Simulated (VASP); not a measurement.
# ZrB2 (P6/mmm) in VASP: a series of runs, part 2 of 2

VASP 6.6.1. The steps go on from the part before.

## Step 3: Relaxation of shape and atoms at fixed volume, r2SCAN+rVV10 (10.28 Å³/atom)

This run uses another cell than the first one, of 10.28 Å³/atom.

The input, POSCAR:

```
ZrB2
1.0
    3.1710083785      0.0000000000      0.0000000000
   -1.5855041892      2.7461738114      0.0000000000
    0.0000000000      0.0000000000      3.5420968564
Zr B
1 2
Direct
    0.0000000000      0.0000000000      0.0000000000
    0.3333333333      0.6666666667      0.5000000000
    0.6666666667      0.3333333333      0.5000000000
```

The input, INCAR.step1:

```
PREC     = Accurate       # precision mode
ENCUT    = 600            # plane-wave cutoff, eV
ISMEAR   = 0              # smearing method
SIGMA    = 0.05           # smearing width, eV
LREAL    = F              # projectors in reciprocal space
LASPH    = T              # aspherical terms in the spheres
NELM     = 60             # most SCF steps
GGA      = PE             # functional
ALGO     = Normal         # electronic algorithm
EDIFF    = 1E-4           # SCF threshold, eV
LWAVE    = T              # write WAVECAR
LCHARG   = F              # write CHGCAR
```

The input, INCAR.step2:

```
PREC     = Accurate       # precision mode
ENCUT    = 600            # plane-wave cutoff, eV
EDIFF    = 1E-6           # SCF threshold, eV
ISMEAR   = 0              # smearing method
SIGMA    = 0.05           # smearing width, eV
LREAL    = F              # projectors in reciprocal space
LASPH    = T              # aspherical terms in the spheres
NELM     = 60             # most SCF steps
ALGO     = Normal         # electronic algorithm
ISIF     = 4              # what is computed and relaxed
LWAVE    = F              # write WAVECAR
LCHARG   = F              # write CHGCAR
METAGGA  = R2SCAN         # meta-GGA
LMIXTAU  = T            
LUSE_VDW = T            
IVDW_NL  = 2            
BPARAM   = 11.95        
CPARAM   = 0.0093       
IBRION   = 2              # ionic algorithm
NSW      = 60             # ionic steps
EDIFFG   = -0.01          # ionic threshold
ISTART   = 1
```

The input, KPOINTS:

```
Automatic mesh
0
Gamma
  8 8 8
```

Potentials or basis: VASP PAW PBE potentials, release 64 (Zr_sv, B).

Launch:

```sh
> cat potpaw_PBE.64/Zr_sv/POTCAR potpaw_PBE.64/B/POTCAR > POTCAR
> cp INCAR.step1 INCAR
> mpirun -np 1 vasp_std > vasp.out
> cp INCAR.step2 INCAR
> mpirun -np 1 vasp_std > vasp.out
```

OUTCAR:

```text
PREC = Accurate
   ENCUT = 600
   EDIFF = 1E-6
   ISMEAR = 0
   LREAL = F
   LASPH = T
   NELM = 60
   ISIF = 4
   METAGGA = R2SCAN
   IVDW_NL = 2
   BPARAM = 11.95
   IBRION = 2
   NSW = 60
   EDIFFG = -0.01
   ISTART = 1

 ion  position               nearest neighbor table
   1  0.000  0.000  0.000-   2 2.55   3 2.55   2 2.55   3 2.55   2 2.55   2 2.55   3 2.55   3 2.55
                             3 2.55   3 2.55   2 2.55   2 2.55
   2  0.333  0.667  0.500-   3 1.83   3 1.83   3 1.83   1 2.55   1 2.55   1 2.55   1 2.55   1 2.55
                             1 2.55
   3  0.667  0.333  0.500-   2 1.83   2 1.83   2 1.83   1 2.55   1 2.55   1 2.55   1 2.55   1 2.55
                             1 2.55

  LATTYP: Found a hexagonal cell.
 ALAT       =     3.1710083785
 C/A-ratio  =     1.1170253855

  Lattice vectors:

 A1 = (   3.1710083785,   0.0000000000,   0.0000000000)
 A2 = (  -1.5855041892,   2.7461738114,   0.0000000000)
 A3 = (   0.0000000000,   0.0000000000,   3.5420968564)

Analysis of symmetry for initial positions (statically):
=====================================================================
 Subroutine PRICEL returns:
[... 194 lines left out ...]
      9       7.9725      2.00000
     10      14.2089      0.00000
     11      14.2089      0.00000
     12      15.0129      0.00000
     13      15.0129      0.00000
[... 354 lines left out ...]
  band No.  band energies     occupation
      1     -39.6702      2.00000
      2     -17.5240      2.00000
      3     -17.2896      2.00000
      4     -16.8763      2.00000
      5      -0.2660      2.00000
      6       3.0238      2.00000
      7       6.6245      2.00000
      8       6.9494      2.00000
      9       7.9829      2.00000
     10      12.3302      0.00000
     11      14.1692      0.00000
     12      15.8794      0.00000
     13      15.9773      0.00000

 [... further k-points ...]

------------------------ aborting loop because EDIFF is reached ----------------------------------------

  FORCE on cell =-STRESS in cart. coord.  units (eV):
  Direction    XX          YY          ZZ          XY          YZ          ZX
  --------------------------------------------------------------------------------------
  -------------------------------------------------------------------------------------
  Total       -0.1515257     -0.1515257     -0.1096426     -0.0000000      0.0000000      0.0000000
  in kB       -7.8706578     -7.8706578     -5.6951335     -0.0000000      0.0000000      0.0000000
  external PRESSURE =      -7.1454830 kB  Pullay stress =       0.0000000 kB

 VOLUME and BASIS-vectors are now :
 -----------------------------------------------------------------------------
  energy-cutoff  :      600.00
  volume of cell :       30.85
      direct lattice vectors                 reciprocal lattice vectors
     3.171008378  0.000000000  0.000000000     0.315357098  0.182071505  0.000000000
    -1.585504189  2.746173811  0.000000000     0.000000000  0.364143011  0.000000000
     0.000000000  0.000000000  3.542096856     0.000000000  0.000000000  0.282318649

 POSITION                                       TOTAL-FORCE (eV/Angst)
 -----------------------------------------------------------------------------------
      0.00000      0.00000      0.00000        -0.000000      0.000000     -0.000000
     -0.00000      1.83078      1.77105        -0.000000      0.000000     -0.000000
      1.58550      0.91539      1.77105         0.000000      0.000000      0.000000
 -----------------------------------------------------------------------------------
    total drift:                               -0.000000      0.000000      0.000000

  FREE ENERGIE OF THE ION-ELECTRON SYSTEM (eV)
  ---------------------------------------------------
  free  energy   TOTEN  =       -40.4357107815 eV

  energy  without entropy=      -40.4350593943  energy(sigma->0) =      -40.43538509

 reached required accuracy - stopping structural energy minimisation
```

OSZICAR.step1:

```text
N       E                     dE             d eps       ncg     rms          rms(c)
DAV:   1     0.124473806256E+03    0.12447E+03   -0.10684E+04  1300   0.154E+03
DAV:   2    -0.207602606426E+02   -0.14523E+03   -0.14051E+03  1495   0.354E+02
DAV:   3    -0.274847416649E+02   -0.67245E+01   -0.65011E+01  2040   0.652E+01
DAV:   4    -0.276611833423E+02   -0.17644E+00   -0.17634E+00  1605   0.100E+01
DAV:   5    -0.276659375805E+02   -0.47542E-02   -0.47540E-02  2011   0.131E+00    0.214E+01
DAV:   6    -0.250080860251E+02    0.26579E+01   -0.78879E+00  1563   0.199E+01    0.866E+00
DAV:   7    -0.249792342346E+02    0.28852E-01   -0.86128E-01  1980   0.610E+00    0.311E+00
DAV:   8    -0.249795477423E+02   -0.31351E-03   -0.84098E-02  1544   0.274E+00    0.772E-01
DAV:   9    -0.249774683545E+02    0.20794E-02   -0.13417E-02  1680   0.966E-01    0.135E-01
DAV:  10    -0.249774420368E+02    0.26318E-04   -0.74176E-04  1695   0.253E-01
   1 F= -.24977442E+02 E0= -.24977090E+02  d E =-.703450E-03
```

Wall time 79 s (1 thread of AMD EPYC 9R45 (Zen 5), shared host); peak memory 0.25 GiB.

What came out:

```yaml
Free_energy: -40.4357 eV
Pressure_after_relaxing: -0.7 GPa
Band_gap_on_the_k_mesh: zero (bands 9 and 10 overlap by 0.66 eV)
```

Stress tensor (GPa, compression positive):
```
-0.79  0.00  0.00
 0.00 -0.79  0.00
 0.00  0.00 -0.57
```

Final structure:
```
Zr B
1.0
     3.17101    0.00000    0.00000
    -1.58550    2.74617    0.00000
     0.00000    0.00000    3.54210
Zr B
1 2
Direct
  0.00000 0.00000 0.00000
  0.33333 0.66667 0.50000
  0.66667 0.33333 0.50000
```

Levels at points of the mesh, in eV from the Fermi level:
```
           k point  band 7  band 8  band 9  band 10  band 11  band 12
(0.00, 0.00, 0.00)   -2.73   -2.65   -2.60     3.64     3.64     4.44
(0.50, 0.00, 0.00)   -4.11   -3.26   -2.75     2.31     2.47     5.19
(0.00, 0.00, 0.50)   -1.01   -1.01    0.41     0.41     0.89     0.89
(0.50, 0.00, 0.50)   -4.85   -4.35   -2.24     3.97     4.22     5.56
```

Caveat: the PAW data sets were made with another functional, which shifts forces and pressure a little.

## Step 4: Relaxation of shape and atoms at fixed volume, r2SCAN (10.35 Å³/atom)

This run uses another cell than the first one, of 10.35 Å³/atom.

The input, POSCAR:

```
ZrB2
1.0
    3.1771289244      0.0000000000      0.0000000000
   -1.5885644622      2.7514743596      0.0000000000
    0.0000000000      0.0000000000      3.5512757176
Zr B
1 2
Direct
    0.0000000000      0.0000000000      0.0000000000
    0.3333333333      0.6666666667      0.5000000000
    0.6666666667      0.3333333333      0.5000000000
```

The input, INCAR.step1:

```
SYSTEM = ZrB2
PREC = Accurate ; ENCUT = 600
ISMEAR = 0 ; SIGMA = 0.05
LREAL = .FALSE. ; LASPH = .TRUE.
NELM = 60 ; GGA = PE
ALGO = Normal ; EDIFF = 1E-4
LWAVE = .TRUE. ; LCHARG = .FALSE.
```

The input, INCAR.step2:

```
SYSTEM = ZrB2
PREC = Accurate ; ENCUT = 600
EDIFF = 1E-6 ; ISMEAR = 0
SIGMA = 0.05 ; LREAL = .FALSE.
LASPH = .TRUE. ; NELM = 60
ALGO = Normal ; ISIF = 4
LWAVE = .FALSE. ; LCHARG = .FALSE.
METAGGA = R2SCAN ; LMIXTAU = .TRUE.
IBRION = 2 ; NSW = 60
EDIFFG = -0.01 ; ISTART = 1
```

The input, KPOINTS:

```
regular mesh
0
G
  8 8 8
  0 0 0
```

Launch:

```sh
> cat potpaw_PBE.64/Zr_sv/POTCAR potpaw_PBE.64/B/POTCAR > POTCAR
> cp INCAR.step1 INCAR
> mpirun -np 1 vasp_std > vasp.out
> cp INCAR.step2 INCAR
> mpirun -np 1 vasp_std > vasp.out
```

It took 93 s on 1 thread of AMD EPYC 9R45 (Zen 5), shared host; peak memory 0.15 GiB.

It converged, with:

- Free energy: -40.6334 eV
- Energy gained by relaxing: 0.0 meV/atom
- Ionic steps: 2
- Pressure after relaxing: -1.5 GPa
- Band gap on the k mesh: zero (bands 9 and 10 overlap by 0.67 eV)

Final structure:
```xyz
3
Lattice="3.1759 0.0000 0.0000 -1.5880 2.7504 0.0000 0.0000 0.0000 3.5540" Properties=species:S:1:pos:R:3 pbc="T T T"
Zr    3.1759    0.0000    0.0000
B     0.0000    1.8336    1.7770
B     1.5880    0.9168    1.7770
```

Levels at points of the mesh, in eV from the Fermi level:
```tsv
k point	band 5	band 6	band 7	band 8	band 9	band 10	band 11	band 12	band 13
(0.00, 0.00, 0.00)	-13.57	-2.71	-2.71	-2.63	-2.62	3.61	3.61	4.39	4.39
(0.50, 0.00, 0.00)	-9.48	-9.20	-4.10	-3.25	-2.72	2.29	2.45	5.15	5.21
(0.00, 0.00, 0.50)	-11.55	-7.36	-1.00	-1.00	0.43	0.43	0.89	0.89	1.93
(0.50, 0.00, 0.50)	-10.59	-7.53	-4.81	-4.32	-2.25	3.91	4.20	5.51	6.40
```

Caveat: the PAW data sets were made with another functional, which shifts forces and pressure a little.

## Step 5: Relaxation of shape and atoms at fixed volume, r2SCAN+rVV10 (10.45 Å³/atom)

This run uses another cell than the first one, of 10.45 Å³/atom.

The input, POSCAR:

```
ZrB2
1.0
    3.1876796505      0.0000000000      0.0000000000
   -1.5938398252      2.7606115564      0.0000000000
    0.0000000000      0.0000000000      3.5612090189
Zr B
1 2
Direct
    0.0000000000      0.0000000000      0.0000000000
    0.3333333333      0.6666666667      0.5000000000
    0.6666666667      0.3333333333      0.5000000000
```

The input, INCAR.step1:

```
PREC = Accurate
ENCUT = 600
ISMEAR = 0
SIGMA = 0.05
LREAL = F
LASPH = T
NELM = 80
GGA = PE
ALGO = Normal
EDIFF = 1E-4
LWAVE = T
LCHARG = F
```

The input, INCAR.step2:

```
PREC = Accurate
ENCUT = 600
EDIFF = 1E-7
ISMEAR = 0
SIGMA = 0.05
LREAL = F
LASPH = T
NELM = 80
ALGO = Normal
ISIF = 4
LWAVE = F
LCHARG = F
METAGGA = R2SCAN
LMIXTAU = T
LUSE_VDW = T
IVDW_NL = 2
BPARAM = 11.95
CPARAM = 0.0093
IBRION = 2
NSW = 60
EDIFFG = -0.01
ISTART = 1
```

The input, KPOINTS:

```
Automatic mesh
0
Gamma
  8 8 8
```

Launch:

```sh
> cat potpaw_PBE.64/Zr_sv/POTCAR potpaw_PBE.64/B/POTCAR > POTCAR
> cp INCAR.step1 INCAR
> mpirun -np 1 vasp_std > vasp.out
> cp INCAR.step2 INCAR
> mpirun -np 1 vasp_std > vasp.out
```

Run time: 2.7 min. Hardware: 1 thread of AMD EPYC 9R45 (Zen 5), shared host; peak memory 0.26 GiB.

The run converged. Its results:

```yaml
Free_energy: -40.4280 eV
Energy_gained_by_relaxing: 0.0 meV/atom
Ionic_steps: 2
Pressure_after_relaxing: -4.4 GPa
Band_gap_on_the_k_mesh: zero (bands 9 and 10 overlap by 0.67 eV)
```

Final structure:
```yaml
crystal:
  lattice:
    - [3.18593, 0.00000, 0.00000]
    - [-1.59296, 2.75909, 0.00000]
    - [0.00000, 0.00000, 3.56513]
  atoms:
    - { symbol: Zr, position: [0.00000, 0.00000, 0.00000] }
    - { symbol: B, position: [0.33333, 0.66667, 0.50000] }
    - { symbol: B, position: [0.66667, 0.33333, 0.50000] }
```

Levels at points of the mesh, in eV from the Fermi level:
```
           k point  band 6  band 7  band 8  band 9  band 10  band 11  band 12  band 13
(0.00, 0.00, 0.00)   -2.68   -2.68   -2.62   -2.62     3.57     3.57     4.35     4.35
(0.50, 0.00, 0.00)   -9.19   -4.06   -3.24   -2.70     2.27     2.43     5.10     5.15
(0.00, 0.00, 0.50)   -7.34   -1.00   -1.00    0.42     0.42     0.88     0.88     1.91
(0.50, 0.00, 0.50)   -7.51   -4.78   -4.29   -2.28     3.87     4.15     5.46     6.33
```

Caveat: the PAW data sets were made with another functional, which shifts forces and pressure a little.

## Step 6: Summary

```csv
level,cell,gap on the mesh (eV),pressure (GPa)
r2SCAN,"relaxed from a = 3.128, b = 3.128, c = 3.494 Å, angles 90.0, 90.0, 120.0°, 3 atoms",none,10.8
r2SCAN+rVV10,"relaxed from a = 3.171, b = 3.171, c = 3.542 Å, angles 90.0, 90.0, 120.0°, 3 atoms",none,-0.7
r2SCAN,"relaxed from a = 3.177, b = 3.177, c = 3.551 Å, angles 90.0, 90.0, 120.0°, 3 atoms",none,-1.5
r2SCAN+rVV10,"relaxed from a = 3.188, b = 3.188, c = 3.561 Å, angles 90.0, 90.0, 120.0°, 3 atoms",none,-4.4
```

Alike in all rows: task relaxation of shape and atoms at fixed volume; potentials or basis VASP PAW PBE potentials, release 64 (Zr_sv, B); no spin polarisation; k mesh 8 × 8 × 8; cutoff (eV) 600; smearing gaussian 0.05 eV.

Caveats: the PAW data sets were made with another functional, which shifts forces and pressure a little.

Total energies depend on the potentials used, so only differences within one code and one set of settings carry meaning.
